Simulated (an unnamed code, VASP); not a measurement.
One calculation of NbC4, two programs

```
Nb C
1.0
     0.00000    4.47478    4.47478
     4.47478    0.00000    4.47478
     4.47478    4.47478    0.00000
Nb C
2 8
Direct
  0.00000 0.00000 0.00000
  0.25000 0.25000 0.25000
  0.62500 0.62500 0.62500
  0.62500 0.62500 0.12500
  0.62500 0.12500 0.62500
  0.12500 0.62500 0.62500
  0.12500 0.12500 0.12500
  0.12500 0.12500 0.62500
  0.12500 0.62500 0.12500
  0.62500 0.12500 0.12500
```

Alike in both runs: functional PBE; k mesh 4 × 4 × 4; occupations gaussian, width 0.1 eV; no spin polarisation.

The unnamed code relaxed the structure, and its values are those at the end. VASP's run is a single point on that final structure, the one shown.

|  | VASP | unnamed code |
| --- | --- | --- |
| version | VASP 6.6.1 | unnamed code |
| potentials or method | VASP PAW PBE potentials, release 64 (Nb_sv, C) | scalar-relativistic, plane waves, PAW |
| plane-wave cutoff (eV) | 520 | 420 |
| valence electrons in the cell | 58 | 58 |

```csv
,VASP,unnamed code,unnamed code less VASP
gap on the k mesh at the Fermi level (eV),none,none,-
pressure (GPa),0.0,0.2,+0.18
```

A gap of «none» marks a metal or a gap that the smearing closes. With one functional, cell and mesh, what is left measures potentials, basis and numerics.

How long it took:

|  | unnamed code | VASP |
| --- | --- | --- |
| wall time | 43 s | not given |
| run on | 1 thread | 1 core |
| processor | Arm Neoverse N1 | Intel Xeon 6975P-C (Granite Rapids) |
| launch command | `dft run input.yaml --threads 1 --pin off --max-ram 2560MiB --backend cpu --events-out ev --progress --plain --runs-dir out` | `mpirun -np 1 vasp_std > vasp.out` |

Each time is that of a single run on a shared host, so it is rough. The unnamed code's time covers its whole relaxation, of 8 steps. The unnamed code was a development build.
